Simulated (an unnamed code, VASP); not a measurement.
One calculation of Cd3In3O2, two programs

```
Cd In O
1.0
     3.13470    0.00000    0.00000
     0.00000    3.13470    0.00000
     0.00000    0.00000   16.45083
Cd In O
3 3 2
Direct
  0.00000 0.00000 0.35229
  0.00000 0.00000 0.64771
  0.00000 0.00000 0.00000
  0.50000 0.50000 0.20116
  0.50000 0.50000 0.79884
  0.50000 0.50000 0.50000
  0.00000 0.00000 0.15435
  0.00000 0.00000 0.84565
```

Alike in both runs: functional PBE; k mesh 5 × 5 × 2; occupations gaussian, width 0.2 eV; no spin polarisation.

The unnamed code relaxed the structure, and its values are those at the end. VASP's run is a single point on that final structure, the one shown.

```csv
,VASP,unnamed code
version,VASP 6.6.1,unnamed code
potentials or method,"VASP PAW PBE potentials, release 64 (Cd, In_d, O)","scalar-relativistic, plane waves, PAW"
plane-wave cutoff (eV),520,420
valence electrons in the cell,87,111
```

```csv
,VASP,unnamed code,unnamed code less VASP
gap on the k mesh at the Fermi level (eV),none,none,-
pressure (GPa),0.4,0.2,-0.13
rms of the force components (eV/Å),0.015,0.016,+0.0007
```

A gap of «none» marks a metal or a gap that the smearing closes. With one functional, cell and mesh, what is left measures potentials, basis and numerics. VASP's potentials hold 87 valence electrons a cell and the unnamed code's 111, so a difference there can come from the potentials and not from the codes.

The k mesh is coarse, so the values compare programs but aren't converged.

Cost of the runs:

|  | unnamed code | VASP |
| --- | --- | --- |
| wall time | 44 s | not given |
| run on | 1 thread | 1 core |
| processor | Intel Xeon 6975P-C (Granite Rapids) | Intel Xeon 6975P-C (Granite Rapids) |
| launch command | `dft run input.yaml --threads 1 --pin off --max-ram 2560MiB --backend cpu --events-out ev --progress --plain --runs-dir out` | `mpirun -np 1 vasp_std > vasp.out` |

Each time is that of a single run on a shared host, so it is rough. The unnamed code's time covers its whole relaxation, of 10 steps. The unnamed code was a development build.
